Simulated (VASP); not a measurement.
# KYSe2 in VASP: further runs

The runs below take KYSe2 through single point, relaxation of cell and atoms, with PBEsol, r2SCAN+rVV10.

Everything below comes from runs of VASP 6.6.1. Logs are shortened: lines on timing, memory, paths and dates and some standing lists are left out, and cuts for length are marked.

## Step 1: The cell of the first run

It takes space group P4/mmm (No. 123, tetragonal). Conventional cell: a = 4.262 Å, b = 4.262 Å, c = 5.812 Å, α = 90.00°, β = 90.00°, γ = 90.00°. K (site symmetry 4/mmm) has 6 Se at 2.91 to 3.01 Å within 3.8 Å. Se (site symmetry 4/mmm) has 2 K at 2.91 Å and 4 Y at 3.01 Å within 3.8 Å. Se (site symmetry 4/mmm) has 2 Y at 2.91 Å and 4 K at 3.01 Å within 3.8 Å. Y (site symmetry 4/mmm) has 6 Se at 2.91 to 3.01 Å within 3.8 Å.

## Step 2: Single point, PBEsol

INCAR reads:

```
PREC = Accurate
ENCUT = 520
EDIFF = 1E-6
ISMEAR = -1
SIGMA = 0.03
LREAL = F
LASPH = T
NELM = 100
ALGO = Normal
ISIF = 2
LWAVE = F
LCHARG = T
GGA = PS
LELF = T
LVHAR = T
NBANDS = 24
```

KPOINTS reads:

```
Automatic mesh
0
Gamma
  6 6 4
```

POSCAR reads:

```
KYSe2
1.0
    4.2615877415      0.0000000000      0.0000000000
    0.0000000000      4.2615877415      0.0000000000
    0.0000000000      0.0000000000      5.8116198645
K Se Y
1 2 1
Direct
    0.0000000000      0.0000000000      0.0000000000
    0.0000000000      0.0000000000      0.5000000000
    0.5000000000      0.5000000000      0.0000000000
    0.5000000000      0.5000000000      0.5000000000
```

Potentials or basis: VASP PAW PBE potentials, release 64 (K_sv, Se, Y_sv).

The run is started by

```console
$ cat potpaw_PBE.64/K_sv/POTCAR potpaw_PBE.64/Se/POTCAR potpaw_PBE.64/Y_sv/POTCAR > POTCAR
$ mpirun -np 1 vasp_std > vasp.out
```

OUTCAR:

```text
PREC = Accurate
   ENCUT = 520
   EDIFF = 1E-6
   ISMEAR = -1
   LREAL = F
   LASPH = T
   NELM = 100
   ISIF = 2
   GGA = PS

 ion  position               nearest neighbor table
   1  0.000  0.000  0.000-   2 2.91   2 2.91   3 3.01   3 3.01   3 3.01   3 3.01
   2  0.000  0.000  0.500-   1 2.91   1 2.91   4 3.01   4 3.01   4 3.01   4 3.01
   3  0.500  0.500  0.000-   4 2.91   4 2.91   1 3.01   1 3.01   1 3.01   1 3.01
   4  0.500  0.500  0.500-   3 2.91   3 2.91   2 3.01   2 3.01   2 3.01   2 3.01

  LATTYP: Found a simple tetragonal cell.
 ALAT       =     4.2615877415
 C/A-ratio  =     1.3637217434

  Lattice vectors:

 A1 = (   4.2615877415,   0.0000000000,   0.0000000000)
 A2 = (   0.0000000000,   4.2615877415,   0.0000000000)
 A3 = (   0.0000000000,   0.0000000000,   5.8116198645)

Analysis of symmetry for initial positions (statically):
=====================================================================
 Subroutine PRICEL returns:
 Original cell was already a primitive cell.

 Routine SETGRP: Setting up the symmetry group for a
 simple tetragonal supercell.

 Subroutine GETGRP returns: Found 16 space group operations
 (whereof 16 operations were pure point group operations)
 out of a pool of 16 trial point group operations.

The static configuration has the point symmetry D_4h.

Analysis of symmetry for dynamics (positions and initial velocities):
=====================================================================
 Subroutine PRICEL returns:
 Original cell was already a primitive cell.

 Routine SETGRP: Setting up the symmetry group for a
 simple tetragonal supercell.

 Subroutine GETGRP returns: Found 16 space group operations
 (whereof 16 operations were pure point group operations)
 out of a pool of 16 trial point group operations.

The dynamic configuration has the point symmetry D_4h.

 Subroutine INISYM returns: Found 16 space group operations
 (whereof 16 operations are pure point group operations),
 and found     1 'primitive' translations

----------------------------------------------------------------------------------------

                                     Primitive cell

  volume of cell :     105.5456

  direct lattice vectors                    reciprocal lattice vectors
     4.261587741  0.000000000  0.000000000     0.234654326  0.000000000  0.000000000
     0.000000000  4.261587741  0.000000000     0.000000000  0.234654326  0.000000000
     0.000000000  0.000000000  5.811619864     0.000000000  0.000000000  0.172069066

  length of vectors
     4.261587741  4.261587741  5.811619864     0.234654326  0.234654326  0.172069066

  position of ions in fractional coordinates (direct lattice)
     0.000000000  0.000000000  0.000000000
     0.000000000  0.000000000  0.500000000
     0.500000000  0.500000000  0.000000000
     0.500000000  0.500000000  0.500000000

  ion indices of the primitive-cell ions
   primitive index   ion index
                 1           1
                 2           2
                 3           3
                 4           4

----------------------------------------------------------------------------------------

 KPOINTS: Automatic mesh

Automatic generation of k-mesh.
 Grid dimensions read from file:
 generate k-points for:    6    6    4

 Generating k-lattice:

  Cartesian coordinates                     Fractional coordinates (reciprocal lattice)
     0.039109054  0.000000000  0.000000000     0.166666667  0.000000000  0.000000000
     0.000000000  0.039109054  0.000000000     0.000000000  0.166666667  0.000000000
     0.000000000  0.000000000  0.043017266     0.000000000  0.000000000  0.250000000

  Length of vectors
     0.039109054  0.039109054  0.043017266

  Shift w.r.t. Gamma in fractional coordinates (k-lattice)
     0.000000000  0.000000000  0.000000000

 Subroutine IBZKPT returns following result:
 ===========================================

 Found     30 irreducible k-points:

 Following reciprocal coordinates:
            Coordinates               Weight
  0.000000  0.000000  0.000000      1.000000
  0.166667  0.000000  0.000000      4.000000
  0.333333  0.000000  0.000000      4.000000
  0.500000  0.000000  0.000000      2.000000
  0.166667  0.166667  0.000000      4.000000
  0.333333  0.166667  0.000000      8.000000
[... 16 lines left out ...]
  0.333333  0.000000  0.500000      4.000000
  0.500000  0.000000  0.500000      2.000000
 [... further k-points ...]
   k-points           NKPTS =     30   k-points in BZ     NKDIM =     30   number of bands    NBANDS=     24
   number of dos      NEDOS =    301   number of ions     NIONS =      4
   total plane-waves  NPLWV =  49152
   dimension x,y,z NGX =    32 NGY =   32 NGZ =   48
   dimension x,y,z NGXF=    64 NGYF=   64 NGZF=   96
   ions per type =               1   2   1
   NGX,Y,Z   is equivalent  to a cutoff of  12.48, 12.48, 13.73 a.u.
   NGXF,Y,Z  is equivalent  to a cutoff of  24.97, 24.97, 27.46 a.u.
 SYSTEM =  unknown system
   PREC   = accura    normal or accurate (medium, high low for compatibility)
   ISTART =      0    job   : 0-new  1-cont  2-samecut
   ICHARG =      2    charge: 1-file 2-atom 10-const
   ISPIN  =      1    spin polarized calculation?
   LNONCOLLINEAR =      F non collinear calculations
   LSORBIT =      F    spin-orbit coupling
   LASPH  =      T    aspherical Exc in radial PAW
   ENCUT  =  520.0 eV  38.22 Ry    6.18 a.u.   7.92  7.92 10.81*2*pi/ulx,y,z
   NELM   =    100;   NELMIN=  2; NELMDL= -5     # of ELM steps
   EDIFF  = 0.1E-05   stopping-criterion for ELM
   LREAL  =      F    real-space projection
   EDIFFG = 0.1E-04   stopping-criterion for IOM
   NSW    =      0    number of steps for IOM
   IBRION =     -1    ionic relax: 0-MD 1-quasi-New 2-CG
   NFREE  =      0    steps in history (QN), initial steepest desc. (CG)
   ISIF   =      2    stress and relaxation
   ISYM   =      2    0-nonsym 1-usesym 2-fastsym
   POTIM  = 0.5000    time-step for ionic-motion
   TEBEG  =    0.0;   TEEND  =   0.0 temperature during run
   PSTRESS=    0.0 pullay stress
   NELECT =      32.0000    total number of electrons
   NUPDOWN=      -1.0000    fix difference up-down
   EMIN   =  10.00;   EMAX   =-10.00  energy-range for DOS
   EFERMI =   0.00;   METHOD = LEGACY
   ISMEAR =    -1;   SIGMA  =   0.03  broadening in eV -4-tet -1-fermi 0-gaus
   EFERMI_NEDOS =   21; number of points for ismear=-14 and -15
   IALGO  =     38    algorithm
   IMIX   =      4    mixing-type and parameters
     AMIX     =   0.40;   BMIX     =  1.00
     AMIX_MAG =   1.60;   BMIX_MAG =  1.00
  volume/ion in A,a.u.               =      26.39       178.06
  Fermi-wavevector in a.u.,A,eV,Ry     =   1.099794  2.078310 16.456893  1.209548
  Thomas-Fermi vector in A             =   2.236195
   LORBIT       =      0    0 simple, 1 ext, 2 COOP (PROOUT), +10 PAW based schemes
   GGA     = PS    functional components
   LHFCALC =     F    Hartree Fock is set to
   AEXX    =    0.0000 exact exchange contribution
   IVDW    =     0    specifies the selected vdW correction
   LEPSILON=     F    determine dielectric tensor
   LRPA    =     F    only Hartree local field effects (RPA)
 non-spin polarized calculation
  energy-cutoff  :      520.00
  volume of cell :      105.55
 maximum number of plane-waves:      2872
 NGX is ok and might be reduce to    32
   NGX = 15   NGY = 15   NGZ = 21

 number of electron      31.9999998 magnetization

 Free energy of the ion-electron system (eV)
  ---------------------------------------------------
  ext. energy  EPLUGINS =         0.00000000
  ---------------------------------------------------
  free energy    TOTEN  =       -21.50059458 eV

  energy without entropy =      -21.49953548  energy(sigma->0) =      -21.50006503

 E-fermi :   2.3748     XC(G=0):  -9.4231

 val. band max:        2.3447317688   @ k =   0.0000   0.0000   0.0000
 cond. band min:       2.3969764316   @ k =   0.0000   0.0000   0.0000
 fundamental gap:      0.0522446629
 Fermi energy:         2.3748258193

 k-point     1 :       0.0000    0.0000    0.0000
  band No.  band energies     occupation
      1     -40.8617      2.00000
      2     -25.8435      2.00000
      3     -20.8496      2.00000
      4     -20.8496      2.00000
      5     -20.7278      2.00000
      6     -10.2978      2.00000
[... 16 lines left out ...]
     23       7.3188      0.00000
     24       8.2723      0.00000

 k-point     2 :       0.1667    0.0000    0.0000
  band No.  band energies     occupation
      1     -40.8612      2.00000
      2     -25.8413      2.00000
      3     -20.8675      2.00000
      4     -20.8472      2.00000
      5     -20.7265      2.00000
      6     -10.2223      2.00000
[... 16 lines left out ...]
     23       7.8059      0.00000
     24       8.9230      0.00000

 k-point     3 :       0.3333    0.0000    0.0000
  band No.  band energies     occupation
      1     -40.8600      2.00000
      2     -25.8369      2.00000
      3     -20.9028      2.00000
      4     -20.8424      2.00000
      5     -20.7239      2.00000
      6     -10.2066      2.00000
[... 16 lines left out ...]
     23       8.2442      0.00000
     24       8.6727      0.00000
[... 514 lines left out ...]
 k-point    23 :       0.3333    0.0000    0.5000
  band No.  band energies     occupation
      1     -40.8600      2.00000
      2     -25.8362      2.00000
      3     -20.9031      2.00000
      4     -20.8422      2.00000
      5     -20.7320      2.00000
      6     -10.6803      2.00000
[... 16 lines left out ...]
     23       8.5703      0.00000
     24       9.3312      0.00000

 k-point    24 :       0.5000    0.0000    0.5000
  band No.  band energies     occupation
      1     -40.8595      2.00000
      2     -25.8339      2.00000
      3     -20.9207      2.00000
      4     -20.8397      2.00000
      5     -20.7309      2.00000
      6     -10.6185      2.00000
[... 16 lines left out ...]
     23       8.7220      0.00000
     24       9.3916      0.00000

 [... further k-points ...]

------------------------ aborting loop because EDIFF is reached ----------------------------------------

  FORCE on cell =-STRESS in cart. coord.  units (eV):
  Direction    XX          YY          ZZ          XY          YZ          ZX
  --------------------------------------------------------------------------------------
  -------------------------------------------------------------------------------------
  Total        0.0882864      0.0882864      0.1299480      0.0000000      0.0000000      0.0000000
  in kB        1.3401832      1.3401832      1.9726045      0.0000000      0.0000000      0.0000000
  external PRESSURE =       1.5509903 kB  Pullay stress =       0.0000000 kB

 VOLUME and BASIS-vectors are now :
 -----------------------------------------------------------------------------
  energy-cutoff  :      520.00
  volume of cell :      105.55
      direct lattice vectors                 reciprocal lattice vectors
     4.261587741  0.000000000  0.000000000     0.234654326  0.000000000  0.000000000
     0.000000000  4.261587741  0.000000000     0.000000000  0.234654326  0.000000000
     0.000000000  0.000000000  5.811619864     0.000000000  0.000000000  0.172069066

 POSITION                                       TOTAL-FORCE (eV/Angst)
 -----------------------------------------------------------------------------------
      0.00000      0.00000      0.00000         0.000000      0.000000      0.000000
      0.00000      0.00000      2.90581         0.000000      0.000000      0.000000
      2.13079      2.13079      0.00000         0.000000      0.000000      0.000000
      2.13079      2.13079      2.90581         0.000000      0.000000      0.000000
 -----------------------------------------------------------------------------------
    total drift:                                0.000000     -0.000000     -0.000000

  FREE ENERGIE OF THE ION-ELECTRON SYSTEM (eV)
  ---------------------------------------------------
  free  energy   TOTEN  =       -21.5005945792 eV

  energy  without entropy=      -21.4995354767  energy(sigma->0) =      -21.50006503
```

It took 84 s on 1 thread of Intel Xeon Platinum 8375C at 2.90GHz (Ice Lake), shared host; peak memory 0.27 GiB.

What came out:

```
Free energy            : -21.5006 eV
Pressure               : 0.2 GPa
Band gap on the k mesh : 0.05 eV
```

Caveat: semilocal functionals underestimate gaps, and a narrow one can read as zero; the PAW data sets were made with another functional, which shifts forces and pressure a little. A k mesh can miss the band edges.

## Step 3: Single point, r2SCAN+rVV10

This run uses another cell than the first one, of 26.97 Å³/atom.

POSCAR reads:

```
KYSe2
1.0
    4.2952354553      0.0000000000      0.0000000000
    0.0000000000      4.2952354553      0.0000000000
    0.0000000000      0.0000000000      5.8482445412
K Se Y
1 2 1
Direct
    0.0000000000      0.0000000000      0.0000000000
    0.0000000000      0.0000000000      0.5000000000
    0.5000000000      0.5000000000      0.0000000000
    0.5000000000      0.5000000000      0.5000000000
```

INCAR.step1 reads:

```
SYSTEM = KYSe2
  PREC = Accurate
  ENCUT = 520
  ISMEAR = -1
  SIGMA = 0.03
  LREAL = .FALSE.
  LASPH = .TRUE.
  NELM = 60
  NBANDS = 24
  GGA = PE
  ALGO = Normal
  EDIFF = 1E-4
  LWAVE = .TRUE.
  LCHARG = .FALSE.
```

INCAR.step2 reads:

```
SYSTEM = KYSe2
  PREC = Accurate
  ENCUT = 520
  EDIFF = 1E-7
  ISMEAR = -1
  SIGMA = 0.03
  LREAL = .FALSE.
  LASPH = .TRUE.
  NELM = 60
  ALGO = Normal
  ISIF = 2
  LWAVE = .FALSE.
  LCHARG = .FALSE.
  METAGGA = R2SCAN
  LMIXTAU = .TRUE.
  LUSE_VDW = .TRUE.
  IVDW_NL = 2
  BPARAM = 11.95
  CPARAM = 0.0093
  NBANDS = 24
  ISTART = 1
```

KPOINTS reads:

```
regular mesh
0
G
  6 6 4
  0 0 0
```

Potentials or basis: VASP PAW PBE potentials, release 64 (K_sv, Se, Y_sv).

The run is started by

```console
$ cat potpaw_PBE.64/K_sv/POTCAR potpaw_PBE.64/Se/POTCAR potpaw_PBE.64/Y_sv/POTCAR > POTCAR
$ cp INCAR.step1 INCAR
$ mpirun -np 1 vasp_std > vasp.out
$ cp INCAR.step2 INCAR
$ mpirun -np 1 vasp_std > vasp.out
```

It took 6.7 min on 1 thread of Intel Xeon Platinum 8375C at 2.90GHz (Ice Lake), shared host; peak memory 0.46 GiB.

The run converged. Its results:

* Free energy: -61.0485 eV
* Pressure: 0.2 GPa
* Band gap on the k mesh: 0.43 eV

Levels at points of the mesh, in eV from the valence-band top:
```csv
k point,band 13,band 14,band 15,band 16,band 17,band 18,band 19,band 20
"(0.00, 0.00, 0.00)",-1.96,-0.48,0.00,0.00,0.43,2.22,2.43,2.43
"(0.50, 0.00, 0.00)",-1.81,-1.77,-1.70,-0.62,2.79,3.07,3.20,3.60
"(0.50, 0.50, 0.00)",-1.32,-1.10,-0.69,-0.69,1.17,1.17,3.16,3.50
"(0.00, 0.00, 0.50)",-1.97,-1.97,-0.47,-0.47,0.52,2.24,2.60,3.69
"(0.50, 0.00, 0.50)",-2.97,-2.53,-0.99,-0.88,3.25,3.79,3.85,4.13
"(0.50, 0.50, 0.50)",-2.69,-1.90,-1.44,-1.44,3.02,3.02,3.31,3.54
```

Caveat: semilocal functionals underestimate gaps, and a narrow one can read as zero; the PAW data sets were made with another functional, which shifts forces and pressure a little. A k mesh can miss the band edges.

## Step 4: Single point, r2SCAN+rVV10

This run uses another cell than the first one, of 26.97 Å³/atom.

POSCAR is that of step 3.

INCAR.step1 reads:

```
  PREC = Accurate
  ENCUT = 520
  ISMEAR = -1
  SIGMA = 0.03
  LREAL = F
  LASPH = T
  NELM = 100
  NBANDS = 24
  GGA = PE
  ALGO = Normal
  EDIFF = 1E-4
  LWAVE = T
  LCHARG = F
```

INCAR.step2 reads:

```
  PREC = Accurate
  ENCUT = 520
  EDIFF = 1E-6
  ISMEAR = -1
  SIGMA = 0.03
  LREAL = F
  LASPH = T
  NELM = 100
  ALGO = Normal
  ISIF = 2
  LWAVE = F
  LCHARG = F
  METAGGA = R2SCAN
  LMIXTAU = T
  LUSE_VDW = T
  IVDW_NL = 2
  BPARAM = 11.95
  CPARAM = 0.0093
  NBANDS = 24
  ISTART = 1
```

KPOINTS reads:

```
Automatic mesh
0
Gamma
  6 6 6
```

Potentials or basis: VASP PAW PBE potentials, release 64 (K_sv, Se, Y_sv).

The run is started by

```console
$ cat potpaw_PBE.64/K_sv/POTCAR potpaw_PBE.64/Se/POTCAR potpaw_PBE.64/Y_sv/POTCAR > POTCAR
$ cp INCAR.step1 INCAR
$ mpirun -np 1 vasp_std > vasp.out
$ cp INCAR.step2 INCAR
$ mpirun -np 1 vasp_std > vasp.out
```

OUTCAR:

```text
PREC = Accurate
   ENCUT = 520
   EDIFF = 1E-6
   ISMEAR = -1
   LREAL = F
   LASPH = T
   NELM = 100
   ISIF = 2
   METAGGA = R2SCAN
   IVDW_NL = 2
   BPARAM = 11.95
   ISTART = 1

 ion  position               nearest neighbor table
   1  0.000  0.000  0.000-   2 2.92   2 2.92   3 3.04   3 3.04   3 3.04   3 3.04
   2  0.000  0.000  0.500-   1 2.92   1 2.92   4 3.04   4 3.04   4 3.04   4 3.04
   3  0.500  0.500  0.000-   4 2.92   4 2.92   1 3.04   1 3.04   1 3.04   1 3.04
   4  0.500  0.500  0.500-   3 2.92   3 2.92   2 3.04   2 3.04   2 3.04   2 3.04

[... 850 lines left out ...]
  Direction    XX          YY          ZZ          XY          YZ          ZX
  --------------------------------------------------------------------------------------
  -------------------------------------------------------------------------------------
  Total        0.1355501      0.1355501      0.1307681      0.0000000     -0.0000000      0.0000000
  in kB        2.0128471      2.0128471      1.9418380      0.0000000     -0.0000000      0.0000000
  external PRESSURE =       1.9891774 kB  Pullay stress =       0.0000000 kB

 VOLUME and BASIS-vectors are now :
 -----------------------------------------------------------------------------
  energy-cutoff  :      520.00
  volume of cell :      107.89
      direct lattice vectors                 reciprocal lattice vectors
     4.295235455  0.000000000  0.000000000     0.232816108  0.000000000  0.000000000
     0.000000000  4.295235455  0.000000000     0.000000000  0.232816108  0.000000000
     0.000000000  0.000000000  5.848244541     0.000000000  0.000000000  0.170991482

 POSITION                                       TOTAL-FORCE (eV/Angst)
 -----------------------------------------------------------------------------------
      0.00000      0.00000      0.00000         0.000000      0.000000      0.000000
      0.00000      0.00000      2.92412         0.000000      0.000000      0.000000
      2.14762      2.14762      0.00000         0.000000      0.000000      0.000000
      2.14762      2.14762      2.92412         0.000000      0.000000      0.000000
 -----------------------------------------------------------------------------------
    total drift:                                0.000000     -0.000000     -0.000000

  FREE ENERGIE OF THE ION-ELECTRON SYSTEM (eV)
  ---------------------------------------------------
  free  energy   TOTEN  =       -61.0503874741 eV

  energy  without entropy=      -61.0503803215  energy(sigma->0) =      -61.05038390
```

Wall time 5.4 min (1 thread of Intel Xeon Platinum 8375C at 2.90GHz (Ice Lake), shared host); peak memory 0.49 GiB.

Results:

```
Free energy            : -61.0504 eV
Pressure               : 0.2 GPa
Band gap on the k mesh : 0.44 eV
```

Caveat: semilocal functionals underestimate gaps, and a narrow one can read as zero; the PAW data sets were made with another functional, which shifts forces and pressure a little.

[end of part 1 of 2]
